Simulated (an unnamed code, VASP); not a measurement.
One calculation of Be2Si, two programs

INCAR

```
PREC = Accurate
ENCUT = 520
EDIFF = 1E-6
ISMEAR = 0
SIGMA = 0.1
LREAL = False
LASPH = True
NELM = 60
ALGO = Normal
ISIF = 2
LWAVE = False
LCHARG = True
LDIPOL = True
IDIPOL = 3
DIPOL = 0.5 0.5 0.500
GGA = PE
IVDW = 12
LELF = True
LVHAR = True
LVACPOTAV = True
NBANDS = 17
```

Contents of KPOINTS:

```
Automatic mesh
0
Gamma
  6 6 1
```

POSCAR

```
Be2Si
1.0
    3.7736951000      0.0000000000      0.0000000000
   -1.8868475500      3.2681160000      0.0000000000
    0.0000000000      0.0000000000     19.0000000000
Be Si
4 2
Direct
    0.0000000000      0.0000000000      0.4147368400
    0.3333333300      0.6666666700      0.3775805200
    0.3333333300      0.6666666700      0.5852631600
    0.6666666700      0.3333333300      0.6224194800
    0.6666666700      0.3333333300      0.4024024800
    0.0000000000      0.0000000000      0.5975975200
```

Input for the unnamed code:

```yaml
crystal:
  lattice:
    - [3.7736951, 0.0, 0.0]
    - [-1.88684755, 3.268116, 0.0]
    - [0.0, 0.0, 19.0]
  atoms:
    - { symbol: Be, position: [0.0, 0.0, 0.41473684] }
    - { symbol: Be, position: [0.33333333, 0.66666667, 0.37758052] }
    - { symbol: Be, position: [0.33333333, 0.66666667, 0.58526316] }
    - { symbol: Be, position: [0.66666667, 0.33333333, 0.62241948] }
    - { symbol: Si, position: [0.66666667, 0.33333333, 0.40240248] }
    - { symbol: Si, position: [0.0, 0.0, 0.59759752] }
  periodic: [true, true, false]
basis:
  ecutwfc: 420
kpoints:
  mp_grid: { grid: [6, 6, 1] }
hamiltonian:
  xc: pbe
  dispersion: d3bj
scf:
  occupations: { method: gaussian, width: 0.1 }
  lower_state_search: "off"
output:
  forces: true
  stress: true
  eigenvalues: true
```

Alike in both runs: task single point; functional PBE; dispersion D3(BJ); k mesh 6 × 6 × 1; occupations gaussian, width 0.1 eV; no spin polarisation.

|  | VASP | unnamed code |
| --- | --- | --- |
| version | VASP 6.6.1 | unnamed code |
| potentials or method | VASP PAW PBE potentials, release 64 (Be, Si) | scalar-relativistic, plane waves, PAW |
| plane-wave cutoff (eV) | 520 | 420 |
| valence electrons in the cell | 16 | 16 |

|  | VASP | unnamed code | unnamed code less VASP |
| --- | --- | --- | --- |
| gap on the k mesh at the Fermi level (eV) | 0.14 | 0.14 | -0.002 |
| least direct gap on the mesh (eV) | 0.41 | 0.41 | +0.006 |
| rms of the force components (eV/Å) | 0.173 | 0.175 | +0.0014 |

Atom by atom the forces differ by 0.002 eV/Å (rms over components). The unnamed code's warnings: slab cell height set, structure snapped to symmetry.

Cost of the runs:

- unnamed code: 16 s of wall time on 1 thread of an Intel Xeon at 2.5 GHz (Skylake/Cascade Lake), started by `dft run input.yaml --threads 1 --pin off --max-ram 2560MiB --backend cpu --events-out ev --progress --plain --runs-dir out`.

Each run was timed once on a host shared with other jobs, which can slow it. A run may also have computed things that aren't shown. The unnamed code was a development build.
